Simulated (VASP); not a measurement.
Write the native input for VASP 6.6.1 that does the following.

* Task: single point
* Functional: PBE
* Dispersion: D3(BJ)
* Potentials or basis: VASP PAW PBE potentials, release 64 (Cu, H)
* Cutoff: 520 eV
* k mesh: 5 × 5 × 1
* Occupations: gaussian, width 0.1 eV
* Spin: no spin polarisation
* Dipole correction: yes
* Further INCAR settings: ALGO = Normal; EDIFF = 1e-06; NBANDS = 78

The structure of Cu12H lies in POSCAR:

```
Cu12H
1.0
    5.0378287988      0.0000000000      0.0000000000
    0.0000000000      5.0378287988      0.0000000000
    0.0000000000      0.0000000000     20.6622829064
Cu H
12 1
Direct
    0.2500000000      0.2500000000      0.1935894508
    0.2500000000      0.7500000000      0.1935894508
    0.7500000000      0.2500000000      0.1935894508
    0.7500000000      0.7500000000      0.1935894508
    0.0000000000      0.0000000000      0.2797919997
    0.0000000000      0.5000000000      0.2797919997
    0.5000000000      0.0000000000      0.2797919997
    0.5000000000      0.5000000000      0.2797919997
    0.2500000000      0.2500000000      0.3659945486
    0.2500000000      0.7500000000      0.3659945486
    0.7500000000      0.2500000000      0.3659945486
    0.7500000000      0.7500000000      0.3659945486
    0.2500000000      0.3333333333      0.5160263730
```

These files were run (other wordings do the same):

INCAR

```
SYSTEM = Cu12H
ALGO = Normal
DIPOL = 0.5 0.5 0.298
EDIFF = 1E-6
ENCUT = 520
GGA = PE
IDIPOL = 3
ISIF = 2
ISMEAR = 0
IVDW = 12
LASPH = .TRUE.
LCHARG = .FALSE.
LDIPOL = .TRUE.
LREAL = .FALSE.
LWAVE = .FALSE.
NBANDS = 78
NELM = 60
PREC = Accurate
SIGMA = 0.1
```

KPOINTS

```
k-points
0
G
  5 5 1
  0 0 0
```

Potentials or basis: VASP PAW PBE potentials, release 64 (Cu, H).

The run is started by

```bash
$ cat potpaw_PBE.64/Cu/POTCAR potpaw_PBE.64/H/POTCAR > POTCAR
$ mpirun -np 1 vasp_std > vasp.out
```

Results of the run:

| Item | Value |
| --- | --- |
| Largest force | 0.895 eV/Å |
| Band gap on the k mesh | zero (an odd number of electrons rules out a gap without spin polarisation) |
| Dispersion energy per atom | -0.341 eV |

Wall time 11 min on 1 thread of Intel(R) Xeon(R) 6975P-C (Granite Rapids) (shared host), peak memory 0.69 GiB.
